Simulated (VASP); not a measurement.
# TiAl (Pm-3m) in VASP: single point with LDA

Aim: the single point of TiAl with LDA.

All numbers are computed with VASP 6.6.1; they aren't measurements. Logs are shortened: lines on timing, memory, paths and dates and some standing lists are left out, and cuts for length are marked.

## (1) The cell of the first run

The structure is cubic, space group Pm-3m (No. 221). The conventional cell has a = 3.179 Å, b = 3.179 Å, c = 3.179 Å, α = 90.00°, β = 90.00°, γ = 90.00°. Ti (site symmetry m-3m) has 8 Al at 2.75 Å and 6 Ti at 3.18 Å within 3.6 Å. Al (site symmetry m-3m) has 8 Ti at 2.75 Å and 6 Al at 3.18 Å within 3.6 Å.

## (2) Single point, LDA

The input, INCAR:

```
ALGO     = Normal         # electronic algorithm
EDIFF    = 1E-6           # SCF threshold, eV
ENCUT    = 500            # plane-wave cutoff, eV
GGA      = CA             # functional
GGA_COMPAT= F            
ISIF     = 2              # what is computed and relaxed
ISMEAR   = 0              # smearing method
LASPH    = T              # aspherical terms in the spheres
LCHARG   = F              # write CHGCAR
LREAL    = F              # projectors in reciprocal space
LWAVE    = F              # write WAVECAR
NBANDS   = 14             # bands
NELM     = 120            # most SCF steps
PREC     = Accurate       # precision mode
SIGMA    = 0.1            # smearing width, eV
```

The input, KPOINTS:

```
k-points
0
Gamma
  14 14 14
```

The input, POSCAR:

```
TiAl
1.0
    3.1790640000      0.0000000000      0.0000000000
    0.0000000000      3.1790640000      0.0000000000
    0.0000000000      0.0000000000      3.1790640000
Ti Al
1 1
Direct
    0.0000000000      0.0000000000      0.0000000000
    0.5000000000      0.5000000000      0.5000000000
```

Potentials or basis: VASP PAW LDA potentials, release 64 (Ti_sv, Al).

The run is started by

```
$ cat potpaw_LDA.64/Ti_sv/POTCAR potpaw_LDA.64/Al/POTCAR > POTCAR
$ mpirun -np 1 vasp_std > vasp.out
```

OUTCAR:

```text
EDIFF = 1E-6
   ENCUT = 500
   GGA = CA
   ISIF = 2
   ISMEAR = 0
   LASPH = T
   LREAL = F
   NELM = 120
   PREC = Accurate

 ion  position               nearest neighbor table
   1  0.000  0.000  0.000-   2 2.75   2 2.75   2 2.75   2 2.75   2 2.75   2 2.75   2 2.75   2 2.75

   2  0.500  0.500  0.500-   1 2.75   1 2.75   1 2.75   1 2.75   1 2.75   1 2.75   1 2.75   1 2.75

  LATTYP: Found a simple cubic cell.
 ALAT       =     3.1790640000

  Lattice vectors:

 A1 = (   3.1790640000,   0.0000000000,   0.0000000000)
 A2 = (   0.0000000000,   3.1790640000,   0.0000000000)
 A3 = (   0.0000000000,   0.0000000000,   3.1790640000)

Analysis of symmetry for initial positions (statically):
=====================================================================
 Subroutine PRICEL returns:
 Original cell was already a primitive cell.

 Routine SETGRP: Setting up the symmetry group for a
 simple cubic supercell.

 Subroutine GETGRP returns: Found 48 space group operations
 (whereof 48 operations were pure point group operations)
 out of a pool of 48 trial point group operations.

The static configuration has the point symmetry O_h .

Analysis of symmetry for dynamics (positions and initial velocities):
=====================================================================
 Subroutine PRICEL returns:
 Original cell was already a primitive cell.

 Routine SETGRP: Setting up the symmetry group for a
 simple cubic supercell.

 Subroutine GETGRP returns: Found 48 space group operations
 (whereof 48 operations were pure point group operations)
 out of a pool of 48 trial point group operations.

The dynamic configuration has the point symmetry O_h .

 Subroutine INISYM returns: Found 48 space group operations
 (whereof 48 operations are pure point group operations),
 and found     1 'primitive' translations

----------------------------------------------------------------------------------------

                                     Primitive cell

  volume of cell :      32.1290

  direct lattice vectors                    reciprocal lattice vectors
     3.179064000  0.000000000  0.000000000     0.314557996  0.000000000  0.000000000
     0.000000000  3.179064000  0.000000000     0.000000000  0.314557996  0.000000000
     0.000000000  0.000000000  3.179064000     0.000000000  0.000000000  0.314557996

  length of vectors
     3.179064000  3.179064000  3.179064000     0.314557996  0.314557996  0.314557996

  position of ions in fractional coordinates (direct lattice)
     0.000000000  0.000000000  0.000000000
     0.500000000  0.500000000  0.500000000

  ion indices of the primitive-cell ions
[... 88 lines left out ...]
   EMIN   =  10.00;   EMAX   =-10.00  energy-range for DOS
   EFERMI =   0.00;   METHOD = LEGACY
   ISMEAR =     0;   SIGMA  =   0.10  broadening in eV -4-tet -1-fermi 0-gaus
   EFERMI_NEDOS =   21; number of points for ismear=-14 and -15
   IALGO  =     38    algorithm
   IMIX   =      4    mixing-type and parameters
     AMIX     =   0.40;   BMIX     =  1.00
     AMIX_MAG =   1.60;   BMIX_MAG =  1.00
  volume/ion in A,a.u.               =      16.06       108.41
  Fermi-wavevector in a.u.,A,eV,Ry     =   1.270007  2.399964 21.945065  1.612917
  Thomas-Fermi vector in A             =   2.403017
   LORBIT       =      0    0 simple, 1 ext, 2 COOP (PROOUT), +10 PAW based schemes
   GGA     = CA    functional components
   LHFCALC =     F    Hartree Fock is set to
   AEXX    =    0.0000 exact exchange contribution
   IVDW    =     0    specifies the selected vdW correction
   LEPSILON=     F    determine dielectric tensor
   LRPA    =     F    only Hartree local field effects (RPA)
 non-spin polarized calculation
 Gauss-broadening in eV      SIGMA  =   0.10
  energy-cutoff  :      500.00
  volume of cell :       32.13
 maximum number of plane-waves:       840
 NGX is ok and might be reduce to    24

 number of electron      14.9999994 magnetization

 Free energy of the ion-electron system (eV)
  ---------------------------------------------------
  ext. energy  EPLUGINS =         0.00000000
  ---------------------------------------------------
  free energy    TOTEN  =       -13.27563274 eV

  energy without entropy =      -13.26303722  energy(sigma->0) =      -13.26933498

 E-fermi :   8.5261     XC(G=0): -11.3152

 val. band max:        8.5211333561   @ k =   0.5000   0.0714   0.0000
 cond. band min:       8.5278752973   @ k =   0.3571   0.1429   0.1429
 fundamental gap:      0.0067419412
 Fermi energy:         8.5261417399

 k-point     1 :       0.0000    0.0000    0.0000
  band No.  band energies     occupation
      1     -47.6694      2.00000
      2     -24.2541      2.00000
      3     -24.2541      2.00000
      4     -24.2541      2.00000
      5      -0.6712      2.00000
      6       7.1102      2.00000
      7       7.1102      2.00000
      8      10.2729      0.00000
      9      10.2729      0.00000
     10      10.2729      0.00000
     11      12.9414      0.00000
     12      12.9414      0.00000
     13      12.9414      0.00000
     14      17.4293      0.00000
[... 377 lines left out ...]
      1     -47.6507      2.00000
      2     -24.3892      2.00000
      3     -24.3076      2.00000
      4     -24.2354      2.00000
      5       1.8154      2.00000
      6       5.4063      2.00000
      7       7.3818      2.00000
      8       8.4704      1.56980
      9       9.0244      0.00000
     10       9.8403      0.00000
     11      11.4439      0.00000
     12      13.5476      0.00000
     13      16.1006      0.00000
     14      16.6747      0.00000

 [... further k-points ...]

------------------------ aborting loop because EDIFF is reached ----------------------------------------

  FORCE on cell =-STRESS in cart. coord.  units (eV):
  Direction    XX          YY          ZZ          XY          YZ          ZX
  --------------------------------------------------------------------------------------
  -------------------------------------------------------------------------------------
  Total       -1.1664675     -1.1664675     -1.1664675      0.0000000      0.0000000     -0.0000000
  in kB      -58.1681705    -58.1681705    -58.1681705      0.0000000      0.0000000     -0.0000000
  external PRESSURE =     -58.1681705 kB  Pullay stress =       0.0000000 kB

 VOLUME and BASIS-vectors are now :
 -----------------------------------------------------------------------------
  energy-cutoff  :      500.00
  volume of cell :       32.13
      direct lattice vectors                 reciprocal lattice vectors
     3.179064000  0.000000000  0.000000000     0.314557996  0.000000000  0.000000000
     0.000000000  3.179064000  0.000000000     0.000000000  0.314557996  0.000000000
     0.000000000  0.000000000  3.179064000     0.000000000  0.000000000  0.314557996

 POSITION                                       TOTAL-FORCE (eV/Angst)
 -----------------------------------------------------------------------------------
      0.00000      0.00000      0.00000         0.000000      0.000000      0.000000
      1.58953      1.58953      1.58953         0.000000      0.000000      0.000000
 -----------------------------------------------------------------------------------
    total drift:                                0.000000      0.000000      0.000000

  FREE ENERGIE OF THE ION-ELECTRON SYSTEM (eV)
  ---------------------------------------------------
  free  energy   TOTEN  =       -13.2756327351 eV

  energy  without entropy=      -13.2630372195  energy(sigma->0) =      -13.26933498
```

OSZICAR:

```text
N       E                     dE             d eps       ncg     rms          rms(c)
DAV:   1     0.971423612667E+02    0.97142E+02   -0.69517E+03  3360   0.105E+03
DAV:   2    -0.941388412284E+01   -0.10656E+03   -0.10277E+03  3456   0.296E+02
DAV:   3    -0.147532096168E+02   -0.53393E+01   -0.51850E+01  5070   0.635E+01
DAV:   4    -0.149025084096E+02   -0.14930E+00   -0.14891E+00  3808   0.943E+00
DAV:   5    -0.149079035641E+02   -0.53952E-02   -0.53937E-02  4864   0.170E+00    0.960E+00
DAV:   6    -0.133766041457E+02    0.15313E+01   -0.50242E+00  3842   0.303E+01    0.282E+00
DAV:   7    -0.132922539677E+02    0.84350E-01   -0.46577E-01  3726   0.911E+00    0.170E+00
DAV:   8    -0.132784418786E+02    0.13812E-01   -0.55557E-02  4488   0.220E+00    0.559E-01
DAV:   9    -0.132755272777E+02    0.29146E-02   -0.10077E-02  3912   0.136E+00    0.162E-01
DAV:  10    -0.132756370883E+02   -0.10981E-03   -0.37606E-04  3824   0.211E-01    0.370E-02
DAV:  11    -0.132756335850E+02    0.35033E-05   -0.12391E-04  4896   0.103E-01    0.129E-02
DAV:  12    -0.132756327351E+02    0.84993E-06   -0.31417E-06  3668   0.198E-02
   1 F= -.13275633E+02 E0= -.13269335E+02  d E =-.125955E-01
```

It took 13 s on 1 thread of Intel Xeon 8481C, shared host; peak memory 0.16 GiB.

What came out:

| Quantity | Value |
| --- | --- |
| Free energy | -13.2756 eV |
| Pressure | -5.8 GPa |
| Band gap on the k mesh | zero (an odd number of electrons rules out a gap without spin polarisation) |

Caveat: the cell stands under tension.
